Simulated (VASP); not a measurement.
BN: vibrations by perturbation theory with PBE

The system is BN.

```
B N
1.0
    -2.55458    0.00000    0.00000
     0.00000    0.00000   -4.22451
     0.00000   -4.42466    0.00000
B N
4 4
Direct
  0.00000 0.00019 0.33333
  0.50000 0.00019 0.83333
  0.50000 0.50019 0.16667
  0.00000 0.50019 0.66667
  0.00000 0.37481 0.33333
  0.50000 0.37481 0.83333
  0.50000 0.87481 0.16667
  0.00000 0.87481 0.66667
```

```json
{"Program": "VASP 6.6.1", "Task": "vibrations by perturbation theory", "Functional": "PBE", "Potentials or basis": "VASP PAW PBE potentials, release 64 (B, N)", "Cutoff": "600 eV", "k mesh": "10 × 6 × 6", "Occupations": "gaussian, width 0.05 eV", "Spin": "no spin polarisation", "Dipole correction": "no", "Further INCAR settings": "ALGO = Normal; EDIFF = 1e-08; NBANDS = 26; IBRION = 8; NSW = 1"}
```

The highest phonon frequency at Γ, LO-TO splitting left out is 1112 cm⁻¹.

Phonon frequencies in cm⁻¹ (negative: imaginary):
```tsv
q point	frequencies
(0.000, 0.000, 0.000)	0 0 0 472 472 478 597 684 826 860 867 881 941 943 943 955 982 1003 1009 1043 1043 1079 1111 1112
```

Wall time 17 min on 4 MPI ranks on Oxide Virtual Turin-like Processor, on a shared host, peak memory 0.59 GiB a rank.
